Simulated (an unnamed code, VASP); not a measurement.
Two plane-wave programs on C41O

```
CELL_PARAMETERS angstrom
7.29465 0.00000 0.00000
-3.33177 7.86203 0.00000
0.00000 0.00000 23.58096
ATOMIC_POSITIONS crystal
C 0.25009 0.16670 0.16963
C 0.25009 0.66670 0.16963
C 0.75009 0.16670 0.16963
C 0.75009 0.66670 0.16963
C 0.24991 0.33330 0.16963
C 0.24991 0.83330 0.16963
C 0.74991 0.33330 0.16963
C 0.74991 0.83330 0.16963
C 0.25009 0.41670 0.22189
C 0.25009 0.91670 0.22189
C 0.75009 0.41670 0.22189
C 0.75009 0.91670 0.22189
C 0.24991 0.08330 0.22189
C 0.24991 0.58330 0.22189
C 0.74991 0.08330 0.22189
C 0.74991 0.58330 0.22189
C 0.25001 0.16766 0.27414
C 0.25001 0.66766 0.27414
C 0.75001 0.16766 0.27414
C 0.75001 0.66766 0.27414
C 0.24999 0.33234 0.27414
C 0.24999 0.83234 0.27414
C 0.74999 0.33234 0.27414
C 0.74999 0.83234 0.27414
C 0.25006 0.41832 0.32662
C 0.25006 0.91832 0.32662
C 0.75006 0.41832 0.32662
C 0.75006 0.91832 0.32662
C 0.24994 0.08168 0.32662
C 0.24994 0.58168 0.32662
C 0.74994 0.08168 0.32662
C 0.74994 0.58168 0.32662
C 0.24988 0.17722 0.37450
C 0.24988 0.67722 0.37450
C 0.74988 0.17722 0.37450
C 0.74988 0.67722 0.37450
C 0.25012 0.32278 0.37450
C 0.25012 0.82278 0.37450
C 0.75012 0.32278 0.37450
C 0.75012 0.82278 0.37450
C 0.49988 0.17722 0.55048
O 0.49988 0.17722 0.50172
```

Alike in both runs: task single point; functional PBE; dispersion D3(BJ); k mesh 4 × 4 × 1; occupations gaussian, width 0.05 eV; no spin polarisation.

```csv
,VASP,unnamed code
version,VASP 6.6.1,unnamed code
potentials or method,"VASP PAW PBE potentials, release 64 (C, O)","scalar-relativistic, plane waves, PAW"
plane-wave cutoff (eV),520,420
valence electrons in the cell,170,170
```

The unnamed code gave:

```
gap on the k mesh at the Fermi level (eV) : 0.01
least direct gap on the mesh (eV)         : 0.03
rms of the force components (eV/Å)        : 1.731
```

**Question.** Estimate VASP's values.

**Answer.** gap on the k mesh at the Fermi level (eV): 0.01; least direct gap on the mesh (eV): 0.03; rms of the force components (eV/Å): 1.717.

Noted on VASP's run: the standard files for N, O and F lose accuracy on very short bonds.

Cost of the runs:

- unnamed code: 92 s of wall time on 4 threads of an Arm Neoverse N1, started by `dft run input.yaml --threads 4 --pin off --max-ram 12288MiB --backend cpu --events-out ev --progress --plain --runs-dir out`.

Each time is that of a single run on a host shared with other jobs, which can slow it. A run may also have computed things that aren't shown. The unnamed code was a development build. These times show the scale of the cost.
